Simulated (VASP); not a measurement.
# Cr (Pm-3n) in VASP: further runs

The runs below take Cr through single point, with BLYP.

Program: VASP 6.6.1. These are calculated values, not measurements. Logs are shortened: lines on timing, memory, paths and dates and some standing lists are left out, and cuts for length are marked.

## Step 1: The cell of the first run

It takes space group Pm-3n (No. 223, cubic). Conventional cell: a = 4.591 Å, b = 4.591 Å, c = 4.591 Å, α = 90.00°, β = 90.00°, γ = 90.00°. Cr (site symmetry m-3) has 12 Cr at 2.57 Å within 3.4 Å. Within 3.0 Å of Cr (site symmetry -4m2) lie 14 Cr at 2.30 to 2.81 Å.

## Step 2: Single point, BLYP, collinear spin, ferromagnetic start

INCAR reads:

```
AGGAC = 1.0 ; AGGAX = 1.0
ALDAC = 0.0 ; ALDAX = 1.0
ALGO = Normal ; EDIFF = 1E-6
ENCUT = 520 ; GGA = B5
ISIF = 2 ; ISMEAR = -1
ISPIN = 2 ; LASPH = True
LCHARG = False ; LMAXMIX = 4
LORBIT = 11 ; LREAL = False
LWAVE = False ; MAGMOM = 1.5 1.5 1.5 1.5 1.5 1.5 1.5 1.5
NBANDS = 62 ; NELM = 150
PREC = Accurate ; SIGMA = 0.05
```

KPOINTS reads:

```
k-points
0
Gamma
  6 6 6
```

POSCAR reads:

```
Cr
1.0
    4.5907245234      0.0000000000      0.0000000000
    0.0000000000      4.5907245234      0.0000000000
    0.0000000000      0.0000000000      4.5907245234
Cr
8
Direct
    0.0000000000      1.0000000000      0.0000000000
    0.5000000000      0.5000000000      0.5000000000
    0.2500000000      0.0000000000      0.5000000000
    0.7500000000      1.0000000000      0.5000000000
    0.5000000000      0.2500000000      1.0000000000
    0.5000000000      0.7500000000      1.0000000000
    1.0000000000      0.5000000000      0.2500000000
    1.0000000000      0.5000000000      0.7500000000
```

Potentials or basis: VASP PAW PBE potentials, release 64 (Cr_pv).

The run is started by

```bash
> cat potpaw_PBE.64/Cr_pv/POTCAR > POTCAR
> mpirun -np 1 vasp_std > vasp.out
```

OUTCAR:

```text
EDIFF = 1E-6
   ENCUT = 520
   GGA = B5
   ISIF = 2
   ISMEAR = -1
   ISPIN = 2
   LASPH = True
   LORBIT = 11
   LREAL = False
   NELM = 150
   PREC = Accurate

 ion  position               nearest neighbor table
   1  0.000  0.000  0.000-   3 2.57   4 2.57   5 2.57   6 2.57   7 2.57   8 2.57   3 2.57   4 2.57
                             7 2.57   8 2.57   5 2.57   6 2.57
   2  0.500  0.500  0.500-   3 2.57   4 2.57   5 2.57   6 2.57   7 2.57   8 2.57   5 2.57   6 2.57
                             3 2.57   4 2.57   7 2.57   8 2.57
   3  0.250  0.000  0.500-   4 2.30   4 2.30   1 2.57   1 2.57   2 2.57   2 2.57   5 2.81   6 2.81
                             6 2.81   5 2.81   8 2.81   7 2.81   8 2.81   7 2.81
   4  0.750  0.000  0.500-   3 2.30   3 2.30   1 2.57   1 2.57   2 2.57   2 2.57   5 2.81   6 2.81
                             6 2.81   5 2.81   8 2.81   7 2.81   8 2.81   7 2.81
   5  0.500  0.250  0.000-   6 2.30   6 2.30   1 2.57   2 2.57   2 2.57   1 2.57   3 2.81   4 2.81
                             3 2.81   4 2.81   8 2.81   7 2.81   7 2.81   8 2.81
   6  0.500  0.750  0.000-   5 2.30   5 2.30   1 2.57   2 2.57   2 2.57   1 2.57   3 2.81   4 2.81
                             3 2.81   4 2.81   8 2.81   7 2.81   7 2.81   8 2.81
   7  0.000  0.500  0.250-   8 2.30   8 2.30   1 2.57   2 2.57   1 2.57   2 2.57   3 2.81   4 2.81
                             5 2.81   3 2.81   4 2.81   6 2.81   5 2.81   6 2.81
   8  0.000  0.500  0.750-   7 2.30   7 2.30   1 2.57   2 2.57   1 2.57   2 2.57   3 2.81   4 2.81
                             5 2.81   3 2.81   4 2.81   6 2.81   5 2.81   6 2.81

  LATTYP: Found a simple cubic cell.
 ALAT       =     4.5907245234

  Lattice vectors:

 A1 = (   4.5907245234,   0.0000000000,   0.0000000000)
 A2 = (   0.0000000000,   4.5907245234,   0.0000000000)
 A3 = (   0.0000000000,   0.0000000000,   4.5907245234)

Analysis of symmetry for initial positions (statically):
=====================================================================
 Subroutine PRICEL returns:
 Original cell was already a primitive cell.

 Routine SETGRP: Setting up the symmetry group for a
 simple cubic supercell.

 Subroutine GETGRP returns: Found 48 space group operations
 (whereof 24 operations were pure point group operations)
 out of a pool of 48 trial point group operations.

The static configuration has the point symmetry T_h .
 The point group associated with its full space group is O_h .

Analysis of symmetry for dynamics (positions and initial velocities):
=====================================================================
 Subroutine PRICEL returns:
 Original cell was already a primitive cell.

 Routine SETGRP: Setting up the symmetry group for a
 simple cubic supercell.

 Subroutine GETGRP returns: Found 48 space group operations
 (whereof 24 operations were pure point group operations)
 out of a pool of 48 trial point group operations.

The dynamic configuration has the point symmetry T_h .
 The point group associated with its full space group is O_h .

Analysis of structural, dynamic, and magnetic symmetry:
=====================================================================
 Subroutine PRICEL returns:
 Original cell was already a primitive cell.

 Routine SETGRP: Setting up the symmetry group for a
 simple cubic supercell.

 Subroutine GETGRP returns: Found 48 space group operations
 (whereof 24 operations were pure point group operations)
 out of a pool of 48 trial point group operations.

The overall configuration has the point symmetry T_h .
 The point group associated with its full space group is O_h .

 Subroutine INISYM returns: Found 48 space group operations
 (whereof 24 operations are pure point group operations),
 and found     1 'primitive' translations

----------------------------------------------------------------------------------------

                                     Primitive cell

  volume of cell :      96.7484

  direct lattice vectors                    reciprocal lattice vectors
     4.590724523  0.000000000  0.000000000     0.217830540  0.000000000  0.000000000
     0.000000000  4.590724523  0.000000000     0.000000000  0.217830540  0.000000000
     0.000000000  0.000000000  4.590724523     0.000000000  0.000000000  0.217830540

[... 77 lines left out ...]
   ions per type =               8
   NGX,Y,Z   is equivalent  to a cutoff of  13.04, 13.04, 13.04 a.u.
   NGXF,Y,Z  is equivalent  to a cutoff of  26.07, 26.07, 26.07 a.u.
 SYSTEM =  unknown system
   PREC   = accura    normal or accurate (medium, high low for compatibility)
   ISTART =      0    job   : 0-new  1-cont  2-samecut
   ICHARG =      2    charge: 1-file 2-atom 10-const
   ISPIN  =      2    spin polarized calculation?
   LNONCOLLINEAR =      F non collinear calculations
   LSORBIT =      F    spin-orbit coupling
   LASPH  =      T    aspherical Exc in radial PAW
   ENCUT  =  520.0 eV  38.22 Ry    6.18 a.u.   8.54  8.54  8.54*2*pi/ulx,y,z
   NELM   =    150;   NELMIN=  2; NELMDL= -5     # of ELM steps
   EDIFF  = 0.1E-05   stopping-criterion for ELM
   LREAL  =      F    real-space projection
   EDIFFG = 0.1E-04   stopping-criterion for IOM
   NSW    =      0    number of steps for IOM
   IBRION =     -1    ionic relax: 0-MD 1-quasi-New 2-CG
   NFREE  =      0    steps in history (QN), initial steepest desc. (CG)
   ISIF   =      2    stress and relaxation
   ISYM   =      2    0-nonsym 1-usesym 2-fastsym
   POTIM  = 0.5000    time-step for ionic-motion
   TEBEG  =    0.0;   TEEND  =   0.0 temperature during run
   PSTRESS=    0.0 pullay stress
   NELECT =      96.0000    total number of electrons
   NUPDOWN=      -1.0000    fix difference up-down
   EMIN   =  10.00;   EMAX   =-10.00  energy-range for DOS
   EFERMI =   0.00;   METHOD = LEGACY
   ISMEAR =    -1;   SIGMA  =   0.05  broadening in eV -4-tet -1-fermi 0-gaus
   EFERMI_NEDOS =   21; number of points for ismear=-14 and -15
   IALGO  =     38    algorithm
   IMIX   =      4    mixing-type and parameters
     AMIX     =   0.40;   BMIX     =  1.00
     AMIX_MAG =   1.60;   BMIX_MAG =  1.00
  volume/ion in A,a.u.               =      12.09        81.61
  Fermi-wavevector in a.u.,A,eV,Ry     =   1.632866  3.085670 36.276574  2.666253
  Thomas-Fermi vector in A             =   2.724766
   LORBIT       =     11    0 simple, 1 ext, 2 COOP (PROOUT), +10 PAW based schemes
   GGA     = B5    functional components
   LHFCALC =     F    Hartree Fock is set to
   AEXX    =    0.0000 exact exchange contribution
   IVDW    =     0    specifies the selected vdW correction
   LEPSILON=     F    determine dielectric tensor
   LRPA    =     F    only Hartree local field effects (RPA)
 spin polarized calculation
  energy-cutoff  :      520.00
  volume of cell :       96.75
 maximum number of plane-waves:      2629
 NGX is ok and might be reduce to    36
   NGX = 17   NGY = 17   NGZ = 17

 number of electron      95.9999924 magnetization       0.0000244

 number of electron      95.9999924 magnetization      -0.0000622

 Free energy of the ion-electron system (eV)
  ---------------------------------------------------
  ext. energy  EPLUGINS =         0.00000000
  ---------------------------------------------------
  free energy    TOTEN  =       -66.05653768 eV

  energy without entropy =      -66.00746238  energy(sigma->0) =      -66.03200003

 E-fermi :  10.6664     XC(G=0): -12.8283

 val. band max:       10.6617773954   @ k =   0.5000   0.3333   0.0000
 cond. band min:      10.6837746371   @ k =   0.5000   0.1667   0.0000
 fundamental gap:      0.0219972416
 Fermi energy:        10.6663654093

 spin component 1

 k-point     1 :       0.0000    0.0000    0.0000
  band No.  band energies     occupation
      1     -32.8326      1.00000
      2     -32.8326      1.00000
      3     -32.7347      1.00000
      4     -32.5433      1.00000
      5     -32.5433      1.00000
      6     -32.5433      1.00000
[... 1249 lines left out ...]
     59      12.2737      0.00000
     60      12.2737      0.00000
 Fermi energy:        10.6663654093

 spin component 2

 k-point     1 :       0.0000    0.0000    0.0000
  band No.  band energies     occupation
      1     -32.8326      1.00000
      2     -32.8326      1.00000
      3     -32.7347      1.00000
      4     -32.5433      1.00000
      5     -32.5433      1.00000
      6     -32.5433      1.00000
[... 1249 lines left out ...]
     59      12.2738      0.00000
     60      12.2738      0.00000
 [bands above 60 left out]

------------------------ aborting loop because EDIFF is reached ----------------------------------------

  FORCE on cell =-STRESS in cart. coord.  units (eV):
  Direction    XX          YY          ZZ          XY          YZ          ZX
  --------------------------------------------------------------------------------------
  -------------------------------------------------------------------------------------
  Total       -0.0491368     -0.0491368     -0.0491368     -0.0000000     -0.0000000     -0.0000000
  in kB       -0.8137171     -0.8137171     -0.8137171     -0.0000000     -0.0000000     -0.0000000
  external PRESSURE =      -0.8137171 kB  Pullay stress =       0.0000000 kB

 VOLUME and BASIS-vectors are now :
 -----------------------------------------------------------------------------
  energy-cutoff  :      520.00
  volume of cell :       96.75
      direct lattice vectors                 reciprocal lattice vectors
     4.590724523  0.000000000  0.000000000     0.217830540  0.000000000  0.000000000
     0.000000000  4.590724523  0.000000000     0.000000000  0.217830540  0.000000000
     0.000000000  0.000000000  4.590724523     0.000000000  0.000000000  0.217830540

 POSITION                                       TOTAL-FORCE (eV/Angst)
 -----------------------------------------------------------------------------------
      0.00000      0.00000      0.00000         0.000000      0.000000     -0.000000
      2.29536      2.29536      2.29536         0.000000      0.000000     -0.000000
      1.14768      0.00000      2.29536         0.000000     -0.000000      0.000000
      3.44304      0.00000      2.29536        -0.000000     -0.000000     -0.000000
      2.29536      1.14768      0.00000        -0.000000     -0.000000      0.000000
      2.29536      3.44304      0.00000        -0.000000      0.000000      0.000000
      0.00000      2.29536      1.14768         0.000000      0.000000     -0.000000
      0.00000      2.29536      3.44304        -0.000000      0.000000      0.000000
 -----------------------------------------------------------------------------------
    total drift:                                0.000000      0.000000     -0.000000

  FREE ENERGIE OF THE ION-ELECTRON SYSTEM (eV)
  ---------------------------------------------------
  free  energy   TOTEN  =       -66.0565376817 eV

  energy  without entropy=      -66.0074623828  energy(sigma->0) =      -66.03200003

 total charge

# of ion       s       p       d       tot
------------------------------------------
    1        0.409   6.388   4.224  11.021
    2        0.409   6.388   4.224  11.021
    3        0.396   6.365   4.237  10.997
    4        0.396   6.365   4.237  10.997
    5        0.396   6.365   4.237  10.997
    6        0.396   6.365   4.237  10.997
    7        0.396   6.365   4.237  10.997
    8        0.396   6.365   4.237  10.997
--------------------------------------------------
tot          3.192  50.965  33.869  88.026

 magnetization (x)

# of ion       s       p       d       tot
------------------------------------------
    1        0.000   0.000   0.000   0.000
    2        0.000   0.000   0.000   0.000
    3        0.000  -0.000  -0.000  -0.000
    4        0.000  -0.000  -0.000  -0.000
    5        0.000  -0.000  -0.000  -0.000
    6        0.000  -0.000  -0.000  -0.000
    7        0.000  -0.000  -0.000  -0.000
    8        0.000  -0.000  -0.000  -0.000
--------------------------------------------------
tot          0.000  -0.000  -0.000  -0.000
```

It took 4.8 min on 1 thread of Intel Xeon Platinum 8259CL at 2.50GHz (Skylake/Cascade Lake), shared host; peak memory 0.32 GiB.

What came out:

```yaml
Free_energy: -66.0565 eV
Pressure: -0.1 GPa
Band_gap_on_the_k_mesh: zero (filled and empty bands overlap)
Net_moment: 0.00 μB per cell
Valence_electrons_inside_the_program's_atomic_spheres: Cr 11.02, 11.00
```

Levels at points of the mesh, in eV from the Fermi level:
Spin up:
| k point | band 45 | band 46 | band 47 | band 48 | band 49 | band 50 | band 51 | band 52 |
| --- | --- | --- | --- | --- | --- | --- | --- | --- |
| (0.00, 0.00, 0.00) | -1.07 | -1.07 | -0.30 | -0.30 | -0.30 | 0.75 | 0.75 | 0.75 |
| (0.50, 0.00, 0.00) | -0.76 | -0.76 | -0.60 | -0.60 | 0.29 | 0.29 | 0.30 | 0.30 |
| (0.50, 0.50, 0.00) | -0.77 | -0.51 | -0.51 | 0.02 | 0.02 | 0.02 | 0.17 | 0.59 |
| (0.50, 0.50, 0.50) | -0.94 | -0.94 | -0.94 | -0.94 | 0.64 | 0.64 | 0.64 | 0.64 |
Spin down:
```
           k point  band 46  band 47  band 48  band 49  band 50  band 51
(0.00, 0.00, 0.00)    -1.07    -0.30    -0.30    -0.30     0.75     0.75
(0.50, 0.00, 0.00)    -0.76    -0.60    -0.60     0.29     0.29     0.30
(0.50, 0.50, 0.00)    -0.51    -0.51     0.02     0.02     0.02     0.17
(0.50, 0.50, 0.50)    -0.94    -0.94    -0.94     0.64     0.64     0.64
```

Caveat: the starting moments collapsed, and a magnetic state may lie lower; the PAW data sets were made with another functional, which shifts forces and pressure a little.

## Step 3: Single point, BLYP

INCAR reads:

```
  AGGAC = 1.0
  AGGAX = 1.0
  ALDAC = 0.0
  ALDAX = 1.0
  ALGO = Normal
  EDIFF = 1E-6
  ENCUT = 520
  GGA = B5
  ISIF = 2
  ISMEAR = -1
  LASPH = True
  LCHARG = False
  LREAL = False
  LWAVE = False
  NBANDS = 58
  NELM = 60
  PREC = Accurate
  SIGMA = 0.1
```

KPOINTS reads:

```
k-points
0
Gamma
  7 7 7
```

POSCAR reads:

```
Cr
1.0
    4.5914159174      0.0000000000      0.0000000000
    0.0000000000      4.5914159174      0.0000000000
    0.0000000000      0.0000000000      4.5914159174
Cr
8
Direct
    0.0000000000      1.0000000000      1.0000000000
    0.5000000000      0.5000000000      0.5000000000
    0.2500000000      0.0000000000      0.5000000000
    0.7500000000      0.0000000000      0.5000000000
    0.5000000000      0.2500000000      1.0000000000
    0.5000000000      0.7500000000      1.0000000000
    0.0000000000      0.5000000000      0.2500000000
    1.0000000000      0.5000000000      0.7500000000
```

Potentials or basis: VASP PAW PBE potentials, release 64 (Cr_pv).

The run is started by

```bash
> cat potpaw_PBE.64/Cr_pv/POTCAR > POTCAR
> mpirun -np 1 vasp_std > vasp.out
```

OUTCAR:

```text
EDIFF = 1E-6
   ENCUT = 520
   GGA = B5
   ISIF = 2
   ISMEAR = -1
   LASPH = True
   LREAL = False
   NELM = 60
   PREC = Accurate

 ion  position               nearest neighbor table
   1  0.000  0.000  0.000-   3 2.57   4 2.57   5 2.57   6 2.57   7 2.57   8 2.57   3 2.57   4 2.57
                             7 2.57   8 2.57   5 2.57   6 2.57
   2  0.500  0.500  0.500-   3 2.57   4 2.57   5 2.57   6 2.57   7 2.57   8 2.57   5 2.57   6 2.57
                             3 2.57   4 2.57   7 2.57   8 2.57
   3  0.250  0.000  0.500-   4 2.30   4 2.30   1 2.57   1 2.57   2 2.57   2 2.57   8 2.81   5 2.81
                             5 2.81   6 2.81   6 2.81   7 2.81   8 2.81   7 2.81
   4  0.750  0.000  0.500-   3 2.30   3 2.30   1 2.57   1 2.57   2 2.57   2 2.57   8 2.81   5 2.81
                             5 2.81   6 2.81   6 2.81   7 2.81   8 2.81   7 2.81
   5  0.500  0.250  0.000-   6 2.30   6 2.30   1 2.57   2 2.57   2 2.57   1 2.57   8 2.81   4 2.81
                             3 2.81   4 2.81   3 2.81   7 2.81   7 2.81   8 2.81
   6  0.500  0.750  0.000-   5 2.30   5 2.30   1 2.57   2 2.57   2 2.57   1 2.57   8 2.81   4 2.81
                             3 2.81   4 2.81   3 2.81   7 2.81   7 2.81   8 2.81
   7  0.000  0.500  0.250-   8 2.30   8 2.30   1 2.57   2 2.57   1 2.57   2 2.57   3 2.81   4 2.81
[... 208 lines left out ...]
      4     -32.5417      2.00000
      5     -32.5417      2.00000
      6     -32.5417      2.00000
[... 1209 lines left out ...]
     57      12.0703      0.00000
     58      12.1865      0.00000

------------------------ aborting loop because EDIFF is reached ----------------------------------------

  FORCE on cell =-STRESS in cart. coord.  units (eV):
  Direction    XX          YY          ZZ          XY          YZ          ZX
  --------------------------------------------------------------------------------------
  -------------------------------------------------------------------------------------
  Total       -0.0718426     -0.0718426     -0.0718426      0.0000000     -0.0000000      0.0000000
  in kB       -1.1891936     -1.1891936     -1.1891936      0.0000000     -0.0000000      0.0000000
  external PRESSURE =      -1.1891936 kB  Pullay stress =       0.0000000 kB

 VOLUME and BASIS-vectors are now :
 -----------------------------------------------------------------------------
  energy-cutoff  :      520.00
  volume of cell :       96.79
      direct lattice vectors                 reciprocal lattice vectors
     4.591415917  0.000000000  0.000000000     0.217797738  0.000000000  0.000000000
     0.000000000  4.591415917  0.000000000     0.000000000  0.217797738  0.000000000
     0.000000000  0.000000000  4.591415917     0.000000000  0.000000000  0.217797738

 POSITION                                       TOTAL-FORCE (eV/Angst)
 -----------------------------------------------------------------------------------
      0.00000      0.00000      0.00000        -0.000000     -0.000000      0.000000
      2.29571      2.29571      2.29571        -0.000000     -0.000000      0.000000
      1.14785      0.00000      2.29571        -0.000000      0.000000     -0.000000
      3.44356      0.00000      2.29571         0.000000     -0.000000     -0.000000
      2.29571      1.14785      0.00000        -0.000000      0.000000     -0.000000
      2.29571      3.44356      0.00000         0.000000     -0.000000      0.000000
      0.00000      2.29571      1.14785         0.000000     -0.000000      0.000000
      0.00000      2.29571      3.44356         0.000000     -0.000000     -0.000000
 -----------------------------------------------------------------------------------
    total drift:                                0.000000      0.000000     -0.000000

  FREE ENERGIE OF THE ION-ELECTRON SYSTEM (eV)
  ---------------------------------------------------
  free  energy   TOTEN  =       -66.1515605517 eV

  energy  without entropy=      -65.9429878673  energy(sigma->0) =      -66.04727421
```

stdout:

```text
POSCAR found type information on POSCAR Cr
 POSCAR found :  1 types and       8 ions
 scaLAPACK will be used
 -----------------------------------------------------------------------------
|                                                                             |
|                                                                             |
|     You enforced a specific xc type in the INCAR file but a different       |
|     I HOPE YOU KNOW WHAT YOU ARE DOING!                                     |
|                                                                             |
 -----------------------------------------------------------------------------

 LDA part: xc-table for (Slater(with rela. corr.)+VWN5), standard interpolation
 POSCAR, INCAR and KPOINTS ok, starting setup
 FFT: planning ... GRIDC
 FFT: planning ... GRID_SOFT
 FFT: planning ... GRID
 WAVECAR not read
 entering main loop
```

It took 5 min on 1 thread of AMD EPYC 7R43 (Zen 3), shared host; peak memory 0.2 GiB.

Results:

| Property | Result |
| --- | --- |
| Free energy | -66.1516 eV |
| Pressure | -0.1 GPa |
| Band gap on the k mesh | zero (band 48 reaches 10.68 eV, above the bottom of band 49 at 10.36 eV) |

Levels at points of the mesh, in eV from the Fermi level:
```tsv
k point	band 44	band 45	band 46	band 47	band 48	band 49	band 50	band 51	band 52	band 53
(0.00, 0.00, 0.00)	-1.14	-1.02	-1.02	-0.25	-0.25	-0.25	0.80	0.80	0.80	0.82
```

Caveat: the PAW data sets were made with another functional, which shifts forces and pressure a little; the run has no spin polarisation.
